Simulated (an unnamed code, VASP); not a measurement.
**Two plane-wave programs on ZrCu19**

INCAR

```
SYSTEM = ZrCu19
PREC = Accurate ; ENCUT = 520
EDIFF = 1E-6 ; ISMEAR = 1
SIGMA = 0.1 ; LREAL = .False.
LASPH = .True. ; NELM = 120
ALGO = Normal ; ISIF = 2
LWAVE = .False. ; LCHARG = .False.
LDIPOL = .True. ; IDIPOL = 3
DIPOL = 0.5 0.5 0.500 ; GGA = PE
NBANDS = 126 ; GGA_COMPAT = .False.
NELMDL = -8
```

File KPOINTS:

```
Automatic mesh
0
Gamma
  12 12 1
  0 0 0
```

POSCAR

```
ZrCu19
1.0
    5.1320871273      0.0000000000      0.0000000000
   -2.5660435637      4.4445178266      0.0000000000
    0.0000000000      0.0000000000     20.3807019766
Cu Zr
19 1
Direct
    0.0000000000      0.0000000000      0.2944357586
    0.9996315122      0.4998157561      0.2945468388
    0.5001842439      1.0003684878      0.2945468388
    0.5001842439      0.4998157561      0.2945468388
    0.3331344213      0.1665672107      0.3964520206
    0.3333333333      0.6666666667      0.3960924398
    0.8334327893      0.1665672107      0.3964520206
    0.8334327893      0.6668655787      0.3964520206
    0.6666666667      0.3333333333      0.4994203529
    0.6659213892      0.8329606946      0.4984145533
    0.1670393054      0.3340786108      0.4984145533
    0.1670393054      0.8329606946      0.4984145533
    1.0059414543      0.5029707272      0.6021745190
    1.0000000000      1.0000000000      0.5999447162
    0.4970292728      0.5029707272      0.6021745190
    0.4970292728      0.9940585457      0.6021745190
    0.3321163020      0.1660581510      0.7026696651
    0.8339418490      0.6678836980      0.7026696651
    0.8339418490      0.1660581510      0.7026696651
    0.3333333333      0.6666666667      0.7273139923
```

Input for the unnamed code:

```yaml
crystal:
  lattice:
    - [5.1320871273, 0.0, 0.0]
    - [-2.5660435637, 4.4445178266, 0.0]
    - [0.0, 0.0, 20.3807019766]
  atoms:
    - { symbol: Cu, position: [0.0, 0.0, 0.2944357586] }
    - { symbol: Cu, position: [0.9996315122, 0.4998157561, 0.2945468388] }
    - { symbol: Cu, position: [0.5001842439, 1.0003684878, 0.2945468388] }
    - { symbol: Cu, position: [0.5001842439, 0.4998157561, 0.2945468388] }
    - { symbol: Cu, position: [0.3331344213, 0.1665672107, 0.3964520206] }
    - { symbol: Cu, position: [0.3333333333, 0.6666666667, 0.3960924398] }
    - { symbol: Cu, position: [0.8334327893, 0.1665672107, 0.3964520206] }
    - { symbol: Cu, position: [0.8334327893, 0.6668655787, 0.3964520206] }
    - { symbol: Cu, position: [0.6666666667, 0.3333333333, 0.4994203529] }
    - { symbol: Cu, position: [0.6659213892, 0.8329606946, 0.4984145533] }
    - { symbol: Cu, position: [0.1670393054, 0.3340786108, 0.4984145533] }
    - { symbol: Cu, position: [0.1670393054, 0.8329606946, 0.4984145533] }
    - { symbol: Cu, position: [1.0059414543, 0.5029707272, 0.602174519] }
    - { symbol: Cu, position: [1.0, 1.0, 0.5999447162] }
    - { symbol: Cu, position: [0.4970292728, 0.5029707272, 0.602174519] }
    - { symbol: Cu, position: [0.4970292728, 0.9940585457, 0.602174519] }
    - { symbol: Zr, position: [0.3333333333, 0.6666666667, 0.7273139923] }
    - { symbol: Cu, position: [0.332116302, 0.166058151, 0.7026696651] }
    - { symbol: Cu, position: [0.833941849, 0.667883698, 0.7026696651] }
    - { symbol: Cu, position: [0.833941849, 0.166058151, 0.7026696651] }
basis:
  ecutwfc: 420
kpoints:
  mp_grid: { grid: [12, 12, 1] }
hamiltonian:
  xc: pbe
  pseudopotentials: { kind: paw, paw: { folder: soft_1 } }
scf:
  occupations: { method: methfessel_paxton, width: 0.1 }
  n_extra_bands: 12
  max_iter: 160
output:
  forces: true
  eigenvalues: true
  write_density: true
  write_potential: true
  elf: true
  volumetric_format: npy
efield:
  axis: 3
  dipole_correction: true
```

Alike in both runs: task single point; functional PBE; k mesh 12 × 12 × 1; occupations methfessel-paxton of order 1, width 0.1 eV; no spin polarisation.

|  | VASP | unnamed code |
| --- | --- | --- |
| version | VASP 6.6.1 | unnamed code |
| potentials or method | VASP PAW PBE potentials, release 64 (Cu, Zr_sv) | scalar-relativistic, plane waves, PAW |
| plane-wave cutoff (eV) | 520 | 420 |
| valence electrons in the cell | 221 | 373 |

VASP gave:

```
gap on the k mesh at the Fermi level (eV) : none
rms of the force components (eV/Å)        : 0.022
```

Problem. What did the unnamed code give for the same quantities?

Solution. gap on the k mesh at the Fermi level (eV): none; rms of the force components (eV/Å): 0.019.

A gap of «none» marks a metal or a gap that the smearing closes. VASP's potentials hold 221 valence electrons a cell and the unnamed code's 373, so a difference there can come from the potentials and not from the codes. The unnamed code's warnings: vacuum density over bound, xc potential rough in thin density.

Run times:

- unnamed code: 73 s of wall time on 4 threads of an Intel Xeon 6975P-C (Granite Rapids), started by `dft run input.yaml --threads 4 --pin off --max-ram 10240MiB --backend cpu --events-out ev --progress --plain --runs-dir out`.

Each time is that of a single run on a host shared with other jobs, which can slow it. A run may also have computed things that aren't shown. The unnamed code was a development build. These times show the scale of the cost.
